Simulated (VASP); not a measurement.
# InSi7O15 (a cell with a defect) in VASP: notebook, part 2 of 2

VASP 6.6.1. Earlier steps stand in the parts before.

## 3. Single point, PBE

INCAR reads:

```
PREC = Accurate
ENCUT = 520
EDIFF = 1E-6
ISMEAR = -1
SIGMA = 0.01
LREAL = F
LASPH = T
NELM = 120
ALGO = Normal
ISIF = 2
LWAVE = F
LCHARG = T
GGA = PE
LELF = T
LVHAR = T
NELECT = 130.0
NBANDS = 82
GGA_COMPAT = F
```

KPOINTS reads:

```
Automatic mesh
0
Gamma
  1 1 1
  0.25 0.25 0.25
```

POSCAR reads:

```
InSi7O15
1.0
    0.0000000000      5.0813926900      7.0944098900
    5.0813926900      0.0000000000      7.0944098900
    5.0813926900      5.0813926900      0.0000000000
Si In O
7 1 15
Direct
    0.2288358272      0.2697732262      0.5270195523
    0.7307820984      0.7676652939      1.0373815819
    0.1871749392      0.5581844468      0.0797776627
    0.6926379147     -0.0163458659      0.5909895075
    0.3280954040      0.9242485031      0.3797483348
    0.8654907572      0.4071959271      0.8699480364
    0.0298227554     -0.0330076574      0.1822124219
    0.5661236109      0.4334149145      0.6584682244
    0.0722546991      0.3999489164      0.7171505377
    0.5464279613      0.8908244893      0.2215465367
    1.1455643142      0.7823788427      0.0611757222
    0.4531152029      0.1125682101      0.6081405057
    0.9547489370      0.6311850835      1.0945744740
    0.1872413440      0.9451624957      0.2677803678
    0.7896779409      0.3867986272      0.7216955089
   -0.1000717280      0.2087575823      0.0669306168
    0.3782422957      0.7330739550      0.5715679816
    0.1945466456      0.1210811564      0.4955177155
    0.7198460588      0.6141748319      0.9767315383
    0.3765487559      0.3929478033      0.9026672773
    0.8663908151     -0.0849389275      0.3865436437
    0.2460021035      0.4245452816      0.3119311587
    0.7248857627      0.9411127042      0.8146943244
```

Potentials or basis: VASP PAW PBE potentials, release 64 (Si, In_d, O).

Command:

```
$ cat potpaw_PBE.64/Si/POTCAR potpaw_PBE.64/In_d/POTCAR potpaw_PBE.64/O/POTCAR > POTCAR
$ mpirun -np 1 vasp_std > vasp.out
```

OUTCAR:

```text
PREC = Accurate
   ENCUT = 520
   EDIFF = 1E-6
   ISMEAR = -1
   LREAL = F
   LASPH = T
   NELM = 120
   ISIF = 2
   GGA = PE
   NELECT = 130.0

 ion  position               nearest neighbor table
   1  0.229  0.270  0.527-  22 1.61  18 1.62   9 1.65  12 1.67   6 2.92   5 3.06   3 3.14
   2  0.731  0.768  0.037-  13 1.61  10 1.62  19 1.64  23 1.68   4 3.00   5 3.09   6 3.13
   3  0.187  0.558  0.080-  13 1.64  22 1.65  11 1.69  20 1.75   1 3.14   8 3.32
   4  0.693  0.984  0.591-  12 1.56  21 1.58  23 1.60   2 3.00   8 3.50
   5  0.328  0.924  0.380-  17 1.59  14 1.61  18 1.65  10 1.66   1 3.06   2 3.09   8 3.36
   6  0.865  0.407  0.870-  15 1.58  16 1.65   9 1.66  19 1.66   1 2.92   2 3.13   8 3.37
   7  0.030  0.967  0.182-  14 1.60  16 1.61  11 1.63  21 1.73
   8  0.566  0.433  0.658-  15 1.93  17 1.94  20 1.95   3 3.32   5 3.36   6 3.37   4 3.50
   9  0.072  0.400  0.717-   1 1.65   6 1.66
  10  0.546  0.891  0.222-   2 1.62   5 1.66
  11  0.146  0.782  0.061-   7 1.63   3 1.69
  12  0.453  0.113  0.608-   4 1.56   1 1.67
  13  0.955  0.631  0.095-   2 1.61   3 1.64
  14  0.187  0.945  0.268-   7 1.60   5 1.61
  15  0.790  0.387  0.722-   6 1.58   8 1.93
  16  0.900  0.209  0.067-   7 1.61   6 1.65
  17  0.378  0.733  0.572-   5 1.59   8 1.94
  18  0.195  0.121  0.496-   1 1.62   5 1.65
  19  0.720  0.614  0.977-   2 1.64   6 1.66
  20  0.377  0.393  0.903-   3 1.75   8 1.95
  21  0.866  0.915  0.387-   4 1.58   7 1.73
  22  0.246  0.425  0.312-   1 1.61   3 1.65
  23  0.725  0.941  0.815-   4 1.60   2 1.68

  LATTYP: Found a body centered tetragonal cell.
 ALAT       =     7.1861744579
 C/A-ratio  =     1.9744608015

  Lattice vectors:

 A1 = (  -5.0813926900,   0.0000000000,   7.0944098900)
 A2 = (   5.0813926900,   0.0000000000,   7.0944098900)
 A3 = (   0.0000000000,   5.0813926900,  -7.0944098900)

Analysis of symmetry for initial positions (statically):
=====================================================================
 Subroutine PRICEL returns:
 Original cell was already a primitive cell.

 Routine SETGRP: Setting up the symmetry group for a
 body centered tetragonal supercell.

 Subroutine GETGRP returns: Found  1 space group operations
 (whereof  1 operations were pure point group operations)
 out of a pool of 16 trial point group operations.

The static configuration has the point symmetry C_1 .

Analysis of symmetry for dynamics (positions and initial velocities):
=====================================================================
 Subroutine PRICEL returns:
 Original cell was already a primitive cell.

 Routine SETGRP: Setting up the symmetry group for a
 body centered tetragonal supercell.

 Subroutine GETGRP returns: Found  1 space group operations
 (whereof  1 operations were pure point group operations)
 out of a pool of 16 trial point group operations.

The dynamic configuration has the point symmetry C_1 .

 Subroutine INISYM returns: Found  1 space group operations
 (whereof  1 operations are pure point group operations),
 and found     1 'primitive' translations

----------------------------------------------------------------------------------------

                                     Primitive cell

  volume of cell :     366.3632
[... 85 lines left out ...]

 Following reciprocal coordinates:
            Coordinates               Weight
  0.250000  0.250000  0.250000      2.000000
  0.250000 -0.000000  0.000000      2.000000
 -0.000000 -0.000000 -0.250000      2.000000
 -0.000000  0.250000  0.000000      2.000000
   k-points           NKPTS =      4   k-points in BZ     NKDIM =      4   number of bands    NBANDS=     82
   number of dos      NEDOS =    301   number of ions     NIONS =     23
   total plane-waves  NPLWV = 264600
   dimension x,y,z NGX =    70 NGY =   70 NGZ =   54
   dimension x,y,z NGXF=   140 NGYF=  140 NGZF=  108
   ions per type =               7   1  15
   NGX,Y,Z   is equivalent  to a cutoff of  13.34, 13.34, 12.49 a.u.
   NGXF,Y,Z  is equivalent  to a cutoff of  26.67, 26.67, 24.98 a.u.
 SYSTEM =  unknown system
   PREC   = accura    normal or accurate (medium, high low for compatibility)
   ISTART =      0    job   : 0-new  1-cont  2-samecut
   ICHARG =      2    charge: 1-file 2-atom 10-const
   ISPIN  =      1    spin polarized calculation?
   LNONCOLLINEAR =      F non collinear calculations
   LSORBIT =      F    spin-orbit coupling
   LASPH  =      T    aspherical Exc in radial PAW
   ENCUT  =  520.0 eV  38.22 Ry    6.18 a.u.  16.23 16.23 13.36*2*pi/ulx,y,z
   NELM   =    120;   NELMIN=  2; NELMDL= -5     # of ELM steps
   EDIFF  = 0.1E-05   stopping-criterion for ELM
   LREAL  =      F    real-space projection
   EDIFFG = 0.1E-04   stopping-criterion for IOM
   NSW    =      0    number of steps for IOM
   IBRION =     -1    ionic relax: 0-MD 1-quasi-New 2-CG
   NFREE  =      0    steps in history (QN), initial steepest desc. (CG)
   ISIF   =      2    stress and relaxation
   ISYM   =      2    0-nonsym 1-usesym 2-fastsym
   POTIM  = 0.5000    time-step for ionic-motion
   TEBEG  =    0.0;   TEEND  =   0.0 temperature during run
   PSTRESS=    0.0 pullay stress
   NELECT =     130.0000    total number of electrons
   NUPDOWN=      -1.0000    fix difference up-down
   EMIN   =  10.00;   EMAX   =-10.00  energy-range for DOS
   EFERMI =   0.00;   METHOD = LEGACY
   ISMEAR =    -1;   SIGMA  =   0.01  broadening in eV -4-tet -1-fermi 0-gaus
   EFERMI_NEDOS =   21; number of points for ismear=-14 and -15
   IALGO  =     38    algorithm
   IMIX   =      4    mixing-type and parameters
     AMIX     =   0.40;   BMIX     =  1.00
     AMIX_MAG =   1.60;   BMIX_MAG =  1.00
  volume/ion in A,a.u.               =      15.93       107.49
  Fermi-wavevector in a.u.,A,eV,Ry     =   1.159005  2.190202 18.276609  1.343293
  Thomas-Fermi vector in A             =   2.295602
   LORBIT       =      0    0 simple, 1 ext, 2 COOP (PROOUT), +10 PAW based schemes
   GGA     = PE    functional components
   LHFCALC =     F    Hartree Fock is set to
   AEXX    =    0.0000 exact exchange contribution
   IVDW    =     0    specifies the selected vdW correction
   LEPSILON=     F    determine dielectric tensor
   LRPA    =     F    only Hartree local field effects (RPA)
 non-spin polarized calculation
  energy-cutoff  :      520.00
  volume of cell :      366.36
 maximum number of plane-waves:      9873
 NGX is ok and might be reduce to    70
   NGX = 33   NGY = 33   NGZ = 27

 number of electron     130.0000006 magnetization

 Free energy of the ion-electron system (eV)
  ---------------------------------------------------
  ext. energy  EPLUGINS =         0.00000000
  ---------------------------------------------------
  free energy    TOTEN  =      -171.62953457 eV

  energy without entropy =     -171.62953457  energy(sigma->0) =     -171.62953457

 E-fermi :   0.7320     XC(G=0):  -8.1174

 val. band max:        0.4690899907   @ k =  -0.0000   0.2500   0.0000
 cond. band min:       2.0049164666   @ k =   0.2500  -0.0000   0.0000
 fundamental gap:      1.5358264759
 Fermi energy:         0.7319850532

 k-point     1 :       0.2500    0.2500    0.2500
  band No.  band energies     occupation
      1     -19.7536      2.00000
      2     -19.0554      2.00000
      3     -18.9921      2.00000
      4     -18.6060      2.00000
      5     -18.2773      2.00000
      6     -18.1121      2.00000
[... 309 lines left out ...]
     76       8.9985      0.00000
     77       9.0101      0.00000
 [bands above 77 left out]

------------------------ aborting loop because EDIFF is reached ----------------------------------------

  FORCE on cell =-STRESS in cart. coord.  units (eV):
  Direction    XX          YY          ZZ          XY          YZ          ZX
  --------------------------------------------------------------------------------------
  -------------------------------------------------------------------------------------
  Total      -21.9961090      4.9907276     -5.3068716     -1.5516338      1.5825937     -1.6619724
  in kB      -96.1932628     21.8254225    -23.2079817     -6.7855966      6.9209901     -7.2681287
  external PRESSURE =     -32.5252740 kB  Pullay stress =       0.0000000 kB

 VOLUME and BASIS-vectors are now :
 -----------------------------------------------------------------------------
  energy-cutoff  :      520.00
  volume of cell :      366.36
      direct lattice vectors                 reciprocal lattice vectors
     0.000000000  5.081392690  7.094409890    -0.098398221  0.098398221  0.070478025
     5.081392690  0.000000000  7.094409890     0.098398221 -0.098398221  0.070478025
     5.081392690  5.081392690  0.000000000     0.098398221  0.098398221 -0.070478025

 POSITION                                       TOTAL-FORCE (eV/Angst)
 -----------------------------------------------------------------------------------
      4.04882      3.84080      3.53734         0.223872     -0.285510      0.050830
      4.09076      3.90334     10.63060        -0.438185      0.537296      0.155524
      3.24174      1.35649      5.28788        -1.184347     -0.103709      0.395278
      8.00138      6.52261     11.89230        -0.002528      0.394843     -0.540775
      6.62612      3.59683      8.88464         0.407916      0.242237      0.323261
      6.48967      8.81845      9.02896         0.310140      0.790055     -0.181408
[... 15 lines left out ...]
      3.74233      2.83508      4.75714        -0.244630     -0.173178      0.235402
      8.92195      7.82321     11.81928        -0.662305     -0.124493      0.607258
 -----------------------------------------------------------------------------------
    total drift:                                0.001360      0.001103      0.000749

  FREE ENERGIE OF THE ION-ELECTRON SYSTEM (eV)
  ---------------------------------------------------
  free  energy   TOTEN  =      -171.6295345672 eV

  energy  without entropy=     -171.6295345672  energy(sigma->0) =     -171.62953457
```

Run time: 5.4 min. Hardware: 1 thread of Intel Xeon 8481C, shared host; peak memory 0.61 GiB.

Results:

```yaml
Free_energy: -171.6295 eV
Largest_force: 3.958 eV/Å
```

Forces on the atoms (eV/Å):
```
Si   0.224 -0.286  0.051
Si  -0.438  0.537  0.156
Si  -1.184 -0.104  0.395
Si  -0.003  0.395 -0.541
Si   0.408  0.242  0.323
Si   0.310  0.790 -0.181
Si  -0.767  0.137 -0.370
In   0.549  0.068 -0.098
O   -0.371  0.056 -0.535
O   -0.169 -0.552 -0.387
O   -0.681 -0.080 -0.041
O   -0.619 -0.289  0.378
O   -0.194  0.314  0.201
O   -0.111  0.013  0.206
O   -0.302 -0.364  0.650
O    0.134  0.050 -0.119
O    0.066 -0.098 -0.056
O   -0.313 -0.280  0.429
O   -0.349 -0.372 -0.422
O    3.696  0.164 -1.406
O    1.020 -0.045  0.527
O   -0.245 -0.173  0.235
O   -0.662 -0.124  0.607
```

Levels at points of the mesh, in eV from the Fermi level:
```
           k point  band 61  band 62  band 63  band 64  band 65  band 66  band 67  band 68  band 69  band 70
(0.25, 0.25, 0.25)    -1.00    -0.88    -0.60    -0.46    -0.29     1.29     3.60     4.40     5.74     6.63
```

Caveat: the cell carries a net charge on a neutralising background, which shifts energy and pressure; the cell is charged against a uniform background, so pressure and absolute levels hang on convention; spin-orbit coupling is left out, which moves the levels of the heavy elements.

## 4. Single point, PBE

INCAR reads:

```
ALGO = Normal ; EDIFF = 1E-6
ENCUT = 520 ; GGA = PE
GGA_COMPAT = False ; ISIF = 2
ISMEAR = -1 ; LASPH = True
LCHARG = False ; LREAL = False
LWAVE = False ; NBANDS = 82
NELECT = 130.0 ; NELM = 120
PREC = Accurate ; SIGMA = 0.01
```

KPOINTS is that of step 3.

POSCAR reads:

```
InSi7O15
1.0
    0.0000000000      5.0813926900      7.0944098900
    5.0813926900      0.0000000000      7.0944098900
    5.0813926900      5.0813926900      0.0000000000
Si In O
7 1 15
Direct
    0.2440584298      0.2452496387      0.4404080565
    0.7536690498      0.7366024688      0.9546425352
    0.0211886738      0.7057311236      0.1683270866
    0.6789510782      0.0398932061      0.5103518095
    0.4089628608      0.8427592891      0.3452959092
    0.9580602203      0.3023346735      0.8891176250
    0.0093341967      0.0015979318      0.3123900037
    0.4797906057      0.5991689016      0.8259134413
    0.1308963906      0.2118741904      0.6816900895
    0.5474453912      0.7625334717      0.1238943789
    0.8977723647      0.8846958315      0.3238637848
    0.4653014511      0.1954242573      0.4309272558
    0.8518102870      0.7933887050      1.0430414962
    0.2129666150      0.8265078606      0.4149360476
    0.7410516438      0.3434145936      0.9176634987
    0.0640044933      0.1162781545      0.0861169491
    0.5476248753      0.7023271485      0.5217986728
    0.3027981533      0.0902597674      0.3133823293
    0.9262775162      0.5064357267      0.8993210088
    0.2076001471      0.7216399310      1.0225236361
    0.7930067952      0.1459147083      0.4717250199
    0.0901740843      0.4844360755      0.3244785766
    0.6708993493      0.8992302559      0.7380504085
```

Command:

```
$ cat potpaw_PBE.64/Si/POTCAR potpaw_PBE.64/In_d/POTCAR potpaw_PBE.64/O/POTCAR > POTCAR
$ mpirun -np 1 vasp_std > vasp.out
```

Run time: 4.7 min. Hardware: 1 thread of Intel Xeon (Emerald Rapids), shared host; peak memory 0.63 GiB.

Results (log left out):

```yaml
Free_energy: -175.1710 eV
Largest_force: 0.098 eV/Å
```

Forces in eV/Å, atoms in the order of the input:
```
Si  -0.009 -0.029  0.017
Si   0.048 -0.008  0.006
Si   0.042 -0.032 -0.040
Si  -0.007 -0.025 -0.042
Si  -0.073 -0.029  0.011
Si  -0.045  0.070  0.051
Si  -0.037  0.013  0.001
In   0.000 -0.029 -0.025
O    0.016 -0.007  0.000
O    0.031  0.013  0.035
O   -0.008 -0.016  0.013
O    0.006 -0.024 -0.033
O   -0.013  0.007 -0.012
O   -0.002  0.015  0.001
O    0.008 -0.004 -0.053
O    0.014 -0.028  0.004
O    0.022  0.056 -0.014
O    0.000  0.015 -0.005
O   -0.028 -0.011 -0.007
O   -0.025  0.011  0.048
O    0.054  0.006  0.037
O    0.004  0.018  0.017
O    0.002  0.019 -0.012
```

Levels at points of the mesh, in eV from the Fermi level:
```csv
k point,band 61,band 62,band 63,band 64,band 65,band 66,band 67,band 68,band 69,band 70
"(0.25, 0.25, 0.25)",-0.73,-0.66,-0.47,-0.39,-0.25,3.66,5.58,6.13,7.33,7.72
```

Caveat: the cell carries a net charge on a neutralising background, which shifts energy and pressure; the cell is charged against a uniform background, so pressure and absolute levels hang on convention; spin-orbit coupling is left out, which moves the levels of the heavy elements.

## 5. Single point, PBE, collinear spin

INCAR reads:

```
SYSTEM = InSi7O15
PREC = Accurate
ENCUT = 520
EDIFF = 1E-6
ISMEAR = -1
SIGMA = 0.01
LREAL = .FALSE.
LASPH = .TRUE.
NELM = 200
ALGO = Normal
ISIF = 2
LWAVE = .FALSE.
LCHARG = .TRUE.
ISPIN = 2
MAGMOM = 0 0 0.04 0.04 0 0 0 0.02 0 0 0.01 0.02 0.02 0 0.02 0 0.02 0 0 0.13 0.04 0.03 0.03
LORBIT = 11
NUPDOWN = 1.0
GGA = PE
LELF = .TRUE.
LVHAR = .TRUE.
NBANDS = 86
GGA_COMPAT = .FALSE.
```

KPOINTS is that of step 4.

POSCAR reads:

```
InSi7O15
1.0
    0.0000000000      5.0813926900      7.0944098900
    5.0813926900      0.0000000000      7.0944098900
    5.0813926900      5.0813926900      0.0000000000
Si In O
7 1 15
Direct
    0.2279453677      0.2699590464      0.4691129421
    0.7265883619      0.7671884518      0.9720740968
    0.0767831794      0.6605890730      0.1110253720
    0.6028008028      0.1508508867      0.5855165283
    0.4096602333      0.8493160789      0.3777510621
    0.9251957408      0.3307921621      0.9033126164
    0.0427209966     -0.0202414666      0.2669265934
    0.5438421099      0.4349922269      0.7643874258
    0.0812627648      0.2449753630      0.6887316519
    0.5271393700      0.7885084633      0.1470980309
    1.0964819564      0.8100150193      0.1672550527
    0.3912567020      0.2875626889      0.5053648107
    0.8453856453      0.8012689998      1.0581659182
    0.1907762941      0.8783986081      0.4269453015
    0.7234910618      0.3372085759      0.9544333814
    0.0561699015      0.1630390284      0.0906510678
    0.5521727781      0.6688488621      0.5459926935
    0.3616122328      0.0695735948      0.3653896396
    0.8732546915      0.5537460255      0.8870552364
    0.2463347448      0.5596478653      0.9148691534
    0.8019173514      0.0923825408      0.4018862853
    0.0835250941      0.4856927919      0.3209449253
    0.6290221654      0.9634737821      0.7769492750
```

Command:

```
$ cat potpaw_PBE.64/Si/POTCAR potpaw_PBE.64/In_d/POTCAR potpaw_PBE.64/O/POTCAR > POTCAR
$ mpirun -np 1 vasp_std > vasp.out
```

Wall time 17 min (1 thread of Intel Xeon (Emerald Rapids), shared host); peak memory 0.88 GiB.

Results (log left out):

```yaml
Free_energy: -172.2500 eV
Pressure: 1.4 GPa
Largest_force: 0.103 eV/Å
Net_moment: 1.00 μB per cell
Site_moments: Si +0.00, +0.01, +0.10, -0.00 (each value once); In +0.13; O +0.00, +0.01, +0.03, -0.00, +0.05, +0.08, +0.06 (each value once) μB
Valence_electrons_inside_the_program's_atomic_spheres: Si 1.62, 1.63 (each value once); In 11.41; O 5.24, 5.22, 5.11, 5.23, 5.13 (each value once)
```

Forces on the atoms (eV/Å):
```
Si   0.008 -0.005  0.025
Si  -0.004 -0.061  0.011
Si   0.070 -0.003  0.010
Si   0.059  0.006  0.034
Si  -0.020 -0.034  0.007
Si  -0.014  0.042  0.070
Si   0.027 -0.008 -0.052
In  -0.036 -0.005 -0.009
O    0.020  0.006  0.002
O    0.030  0.031  0.009
O    0.007 -0.011 -0.030
O    0.003 -0.028 -0.031
O   -0.040  0.010  0.025
O   -0.008  0.005  0.008
O    0.023 -0.014 -0.048
O    0.001 -0.011  0.008
O    0.022  0.056  0.018
O    0.002 -0.014 -0.011
O   -0.014 -0.010 -0.011
O   -0.100  0.003 -0.025
O   -0.021  0.041  0.017
O   -0.009 -0.012  0.000
O   -0.005  0.017 -0.025
```

Stress tensor (GPa, compression positive):
```
 0.20 -0.16 -2.32
-0.16  2.40 -0.76
-2.32 -0.76  1.69
```

Caveat: the k points lie up to 0.49 Å⁻¹ apart; spin-orbit coupling is left out, which moves the levels of the heavy elements; the total moment is fixed, so each spin has its own Fermi level and the state may be an excited one.
